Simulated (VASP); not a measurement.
A run of VASP 6.6.1 is set up as follows.

INCAR

```
PREC     = Accurate       # precision mode
ENCUT    = 520            # plane-wave cutoff, eV
EDIFF    = 1E-6           # SCF threshold, eV
ISMEAR   = -1             # smearing method
SIGMA    = 0.08           # smearing width, eV
LREAL    = False          # projectors in reciprocal space
LASPH    = True           # aspherical terms in the spheres
NELM     = 100            # most SCF steps
ALGO     = Normal         # electronic algorithm
ISIF     = 2              # what is computed and relaxed
LWAVE    = False          # write WAVECAR
LCHARG   = False          # write CHGCAR
GGA      = PS             # functional
NBANDS   = 17             # bands
```

KPOINTS

```
regular mesh
0
Gamma
  14 14 14
```

Contents of POSCAR:

```
InF
1.0
    0.0000000000      2.8709415869      2.8709415869
    2.8709415869      0.0000000000      2.8709415869
    2.8709415869      2.8709415869      0.0000000000
In F
1 1
Direct
    0.0000000000      0.0000000000      0.0000000000
    0.2500000000      0.2500000000      0.2500000000
```

Potentials or basis: VASP PAW PBE potentials, release 64 (In_d, F).

Command:

```bash
$ cat potpaw_PBE.64/In_d/POTCAR potpaw_PBE.64/F/POTCAR > POTCAR
$ mpirun -np 1 vasp_std > vasp.out
```

Estimate the band gap on the k mesh.

1.17 eV.

Estimate the pressure.

1.5 GPa.

Caveat: the PAW data sets were made with another functional, which shifts forces and pressure a little; spin-orbit coupling is left out, which moves the levels of the heavy elements. A k mesh can miss the band edges.

Run time: the PBEsol single point behind this (2 atoms in its input) needed 35 s on one MPI rank of Intel Xeon 8481C. The host was shared, so the time is rough.
